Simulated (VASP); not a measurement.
# As in VASP: single point with PBE+D3(BJ)

Aim: the single point of As with PBE+D3(BJ).

All numbers are computed with VASP 6.6.1; they aren't measurements. Logs are shortened: lines on timing, memory, paths and dates and some standing lists are left out, and cuts for length are marked.

## (1) The cell of the first run

The cell holds a slab with vacuum, 2 atoms: a = 3.639 Å, b = 3.639 Å, c = 22.220 Å, α = 90.00°, β = 90.00°, γ = 120.00°.

## (2) Single point, PBE+D3(BJ)

INCAR

```
ALGO = Normal
DIPOL = 0.5 0.5 0.646
EDIFF = 1E-6
ENCUT = 400
GGA = PE
GGA_COMPAT = F
IDIPOL = 3
ISIF = 2
ISMEAR = 0
IVDW = 12
LASPH = T
LCHARG = F
LDIPOL = T
LREAL = F
LWAVE = F
NBANDS = 12
NELM = 120
NELMDL = -8
PREC = Accurate
SIGMA = 0.04
```

KPOINTS

```
k-points
0
Gamma
  12 12 1
```

POSCAR

```
As
1.0
    3.6389080912      0.0000000000      0.0000000000
   -1.8194540456      3.1513868490      0.0000000000
    0.0000000000      0.0000000000     22.2200000000
As
2
Direct
    0.6666666667      0.3333333333      0.6145975872
    0.0000000000      0.0000000000      0.6767043286
```

Potentials or basis: VASP PAW PBE potentials, release 64 (As).

On the command line:

```bash
> cat potpaw_PBE.64/As/POTCAR > POTCAR
> mpirun -np 1 vasp_std > vasp.out
```

OUTCAR:

```text
EDIFF = 1E-6
   ENCUT = 400
   GGA = PE
   ISIF = 2
   ISMEAR = 0
   IVDW = 12
   LASPH = T
   LREAL = F
   NELM = 120
   NELMDL = -8
   PREC = Accurate
 IVDW          = 12

 ion  position               nearest neighbor table
   1  0.667  0.333  0.615-   2 2.51   2 2.51   2 2.51
   2  0.000  0.000  0.677-   1 2.51   1 2.51   1 2.51

  LATTYP: Found a hexagonal cell.
 ALAT       =     3.6389080912
 C/A-ratio  =     6.1062273196

  Lattice vectors:

 A1 = (   3.6389080912,   0.0000000000,   0.0000000000)
 A2 = (  -1.8194540456,   3.1513868490,   0.0000000000)
 A3 = (   0.0000000000,   0.0000000000,  22.2200000000)

Analysis of symmetry for initial positions (statically):
=====================================================================
 Subroutine PRICEL returns:
 Original cell was already a primitive cell.

 Routine SETGRP: Setting up the symmetry group for a
 hexagonal supercell.

 Subroutine GETGRP returns: Found 12 space group operations
 (whereof  6 operations were pure point group operations)
 out of a pool of 24 trial point group operations.

The static configuration has the point symmetry C_3v.
 The point group associated with its full space group is D_3d.

Analysis of symmetry for dynamics (positions and initial velocities):
=====================================================================
 Subroutine PRICEL returns:
 Original cell was already a primitive cell.

 Routine SETGRP: Setting up the symmetry group for a
 hexagonal supercell.

 Subroutine GETGRP returns: Found 12 space group operations
 (whereof  6 operations were pure point group operations)
 out of a pool of 24 trial point group operations.

The dynamic configuration has the point symmetry C_3v.
 The point group associated with its full space group is D_3d.

 Subroutine INISYM returns: Found 12 space group operations
 (whereof  6 operations are pure point group operations),
 and found     1 'primitive' translations

----------------------------------------------------------------------------------------

                                     Primitive cell

  volume of cell :     254.8102

  direct lattice vectors                    reciprocal lattice vectors
     3.638908091  0.000000000  0.000000000     0.274807710  0.158660305  0.000000000
    -1.819454046  3.151386849  0.000000000     0.000000000  0.317320611  0.000000000
     0.000000000  0.000000000 22.220000000     0.000000000  0.000000000  0.045004500

  length of vectors
     3.638908091  3.638908091 22.220000000     0.317320611  0.317320611  0.045004500

  position of ions in fractional coordinates (direct lattice)
     0.666666667  0.333333333  0.614597587
     0.000000000  0.000000000  0.676704329

  ion indices of the primitive-cell ions
   primitive index   ion index
                 1           1
                 2           2

----------------------------------------------------------------------------------------

 KPOINTS: k-points

Automatic generation of k-mesh.
 Grid dimensions read from file:
 generate k-points for:   12   12    1

 Generating k-lattice:

  Cartesian coordinates                     Fractional coordinates (reciprocal lattice)
     0.022900643  0.013221692  0.000000000     0.083333333  0.000000000  0.000000000
     0.000000000  0.026443384  0.000000000     0.000000000  0.083333333  0.000000000
     0.000000000  0.000000000  0.045004500     0.000000000  0.000000000  1.000000000

  Length of vectors
     0.026443384  0.026443384  0.045004500

  Shift w.r.t. Gamma in fractional coordinates (k-lattice)
     0.000000000  0.000000000  0.000000000

 Subroutine IBZKPT returns following result:
 ===========================================

 Found     19 irreducible k-points:

 Following reciprocal coordinates:
            Coordinates               Weight
  0.000000  0.000000  0.000000      1.000000
  0.083333  0.000000  0.000000      6.000000
  0.166667 -0.000000  0.000000      6.000000
  0.250000  0.000000  0.000000      6.000000
  0.333333  0.000000  0.000000      6.000000
  0.416667 -0.000000  0.000000      6.000000
[... 11 lines left out ...]
  0.333333  0.250000  0.000000     12.000000
  0.333333  0.333333  0.000000      2.000000
   k-points           NKPTS =     19   k-points in BZ     NKDIM =     19   number of bands    NBANDS=     12
   number of dos      NEDOS =    301   number of ions     NIONS =      2
   total plane-waves  NPLWV =  86400
   dimension x,y,z NGX =    24 NGY =   24 NGZ =  150
   dimension x,y,z NGXF=    48 NGYF=   48 NGZF=  300
   ions per type =               2
   NGX,Y,Z   is equivalent  to a cutoff of  10.96, 10.96, 11.22 a.u.
   NGXF,Y,Z  is equivalent  to a cutoff of  21.93, 21.93, 22.45 a.u.
 SYSTEM =  unknown system
   PREC   = accura    normal or accurate (medium, high low for compatibility)
   ISTART =      0    job   : 0-new  1-cont  2-samecut
   ICHARG =      2    charge: 1-file 2-atom 10-const
   ISPIN  =      1    spin polarized calculation?
   LNONCOLLINEAR =      F non collinear calculations
   LSORBIT =      F    spin-orbit coupling
   LASPH  =      T    aspherical Exc in radial PAW
   ENCUT  =  400.0 eV  29.40 Ry    5.42 a.u.   5.93  5.93 36.24*2*pi/ulx,y,z
   NELM   =    120;   NELMIN=  2; NELMDL= -8     # of ELM steps
   EDIFF  = 0.1E-05   stopping-criterion for ELM
   LREAL  =      F    real-space projection
   EDIFFG = 0.1E-04   stopping-criterion for IOM
   NSW    =      0    number of steps for IOM
   IBRION =     -1    ionic relax: 0-MD 1-quasi-New 2-CG
   NFREE  =      0    steps in history (QN), initial steepest desc. (CG)
   ISIF   =      2    stress and relaxation
   ISYM   =      2    0-nonsym 1-usesym 2-fastsym
   POTIM  = 0.5000    time-step for ionic-motion
   TEBEG  =    0.0;   TEEND  =   0.0 temperature during run
   PSTRESS=    0.0 pullay stress
   NELECT =      10.0000    total number of electrons
   NUPDOWN=      -1.0000    fix difference up-down
   EMIN   =  10.00;   EMAX   =-10.00  energy-range for DOS
   EFERMI =   0.00;   METHOD = LEGACY
   ISMEAR =     0;   SIGMA  =   0.04  broadening in eV -4-tet -1-fermi 0-gaus
   EFERMI_NEDOS =   21; number of points for ismear=-14 and -15
   IALGO  =     38    algorithm
   IMIX   =      4    mixing-type and parameters
     AMIX     =   0.40;   BMIX     =  1.00
     AMIX_MAG =   1.60;   BMIX_MAG =  1.00
  volume/ion in A,a.u.               =     127.41       859.77
  Fermi-wavevector in a.u.,A,eV,Ry     =   0.556334  1.051319  4.211111  0.309508
  Thomas-Fermi vector in A             =   1.590457
   LORBIT       =      0    0 simple, 1 ext, 2 COOP (PROOUT), +10 PAW based schemes
   GGA     = PE    functional components
   LHFCALC =     F    Hartree Fock is set to
   AEXX    =    0.0000 exact exchange contribution
   IVDW    =    12    specifies the selected vdW correction
   LEPSILON=     F    determine dielectric tensor
   LRPA    =     F    only Hartree local field effects (RPA)
 non-spin polarized calculation
 Gauss-broadening in eV      SIGMA  =   0.04
  energy-cutoff  :      400.00
  volume of cell :      254.81
 maximum number of plane-waves:      4680
 NGX is ok and might be reduce to    24

 number of electron      10.0000000 magnetization

 dipolmoment           0.000000      0.000000     -0.000000 electrons x Angstroem

 number of electron       9.9999997 magnetization

 dipolmoment           0.000000      0.000000      0.000002 electrons x Angstroem

 Free energy of the ion-electron system (eV)
  ---------------------------------------------------
  ext. energy  EPLUGINS =         0.00000000
  ---------------------------------------------------
  free energy    TOTEN  =        -9.32983035 eV

  energy without entropy =       -9.32983035  energy(sigma->0) =       -9.32983035

 E-fermi :  -3.6095     XC(G=0):  -2.3367

 val. band max:       -3.8434808617   @ k =   0.0000   0.0000   0.0000
 cond. band min:      -2.1132238192   @ k =   0.3333   0.0000   0.0000
 fundamental gap:      1.7302570425
 Fermi energy:        -3.6094615359

 k-point     1 :       0.0000    0.0000    0.0000
  band No.  band energies     occupation
      1     -17.1012      2.00000
      2     -10.8169      2.00000
      3      -4.1621      2.00000
      4      -3.8435      2.00000
      5      -3.8435      2.00000
      6      -1.9793      0.00000
      7      -0.3239      0.00000
      8      -0.3239      0.00000
      9       1.1568      0.00000
     10       1.3768      0.00000
     11       1.9891      0.00000
     12       2.4451      0.00000

 k-point     2 :       0.0833    0.0000    0.0000
  band No.  band energies     occupation
      1     -17.0114      2.00000
      2     -10.8128      2.00000
      3      -4.7095      2.00000
      4      -4.1226      2.00000
      5      -4.0409      2.00000
      6      -1.3362      0.00000
      7      -0.4414      0.00000
      8      -0.1163      0.00000
      9       1.2784      0.00000
     10       1.4851      0.00000
     11       2.0936      0.00000
     12       2.5525      0.00000

 k-point     3 :       0.1667   -0.0000    0.0000
  band No.  band energies     occupation
      1     -16.7450      2.00000
      2     -10.8492      2.00000
      3      -5.9667      2.00000
      4      -4.4813      2.00000
      5      -4.0440      2.00000
      6      -1.5473      0.00000
      7       0.2122      0.00000
      8       0.3015      0.00000
      9       1.5944      0.00000
     10       1.8086      0.00000
     11       2.3939      0.00000
     12       2.8590      0.00000
[... 211 lines left out ...]
 k-point    18 :       0.3333    0.2500    0.0000
  band No.  band energies     occupation
      1     -14.2701      2.00000
      2     -13.0759      2.00000
      3      -7.8117      2.00000
      4      -6.1185      2.00000
      5      -5.2260      2.00000
      6      -1.3968      0.00000
      7       0.3838      0.00000
      8       0.8920      0.00000
      9       3.9277      0.00000
     10       4.5897      0.00000
     11       4.7947      0.00000
     12       5.1953      0.00000

 k-point    19 :       0.3333    0.3333    0.0000
  band No.  band energies     occupation
      1     -13.6602      2.00000
      2     -13.6602      2.00000
      3      -8.0327      2.00000
      4      -5.6555      2.00000
      5      -5.6555      2.00000
      6      -1.6286      0.00000
      7       0.8416      0.00000
      8       0.8416      0.00000
      9       4.3270      0.00000
     10       5.0276      0.00000
     11       5.0276      0.00000
     12       5.8350      0.00000

------------------------ aborting loop because EDIFF is reached ----------------------------------------

 vacuum level on the upper side and lower side of the slab       (xc-potential included)        -0.008        -0.008

 Edisp (eV)   -0.40806

 E8    (eV) :    -0.1853

  FORCE on cell =-STRESS in cart. coord.  units (eV):
  Direction    XX          YY          ZZ          XY          YZ          ZX
  --------------------------------------------------------------------------------------
  -------------------------------------------------------------------------------------
  Total      -0.74254    -0.74254     0.10492     0.00000    -0.00000     0.00000
  in kB      -4.66886    -4.66886     0.65968     0.00000    -0.00000     0.00000
  external pressure =       -2.89 kB  Pullay stress =        0.00 kB

 VOLUME and BASIS-vectors are now :
 -----------------------------------------------------------------------------
  energy-cutoff  :      400.00
  volume of cell :      254.81
      direct lattice vectors                 reciprocal lattice vectors
     3.638908091  0.000000000  0.000000000     0.274807710  0.158660305  0.000000000
    -1.819454046  3.151386849  0.000000000     0.000000000  0.317320611  0.000000000
     0.000000000  0.000000000 22.220000000     0.000000000  0.000000000  0.045004500

 POSITION                                       TOTAL-FORCE (eV/Angst)
 -----------------------------------------------------------------------------------
      1.81945      1.05046     13.65636        -0.000000      0.000000     -0.081817
      0.00000      0.00000     15.03637         0.000000     -0.000000      0.081817
 -----------------------------------------------------------------------------------
    total drift:                               -0.000000      0.000000      0.000011

  FREE ENERGIE OF THE ION-ELECTRON SYSTEM (eV)
  ---------------------------------------------------
  free  energy   TOTEN  =        -9.7378903364 eV

  energy  without entropy=       -9.7378903364  energy(sigma->0) =       -9.73789034

 vacuum level on the upper side and lower side of the slab         1.652         1.652
```

Run time: 42 s. Hardware: 1 thread of Intel Xeon 8481C, shared host; peak memory 0.28 GiB.

What came out:

| Property | Result |
| --- | --- |
| Free energy | -9.7379 eV |
| Largest force | 0.082 eV/Å |
| Band gap on the k mesh | 1.73 eV (least direct gap 1.86 eV) |
| Dispersion energy per atom | -0.204 eV |

Forces on the atoms (eV/Å):
```
As   0.000  0.000 -0.082
As   0.000  0.000  0.082
```

Levels at points of the mesh, in eV from the valence-band top:
```csv
k point,band 1,band 2,band 3,band 4,band 5,band 6,band 7,band 8,band 9,band 10
"(0.00, 0.00, 0.00)",-13.26,-6.97,-0.32,0.00,0.00,1.86,3.52,3.52,5.00,5.22
"(0.50, 0.00, 0.00)",-10.90,-8.98,-3.21,-1.81,-1.38,2.03,3.34,4.60,6.45,8.37
```
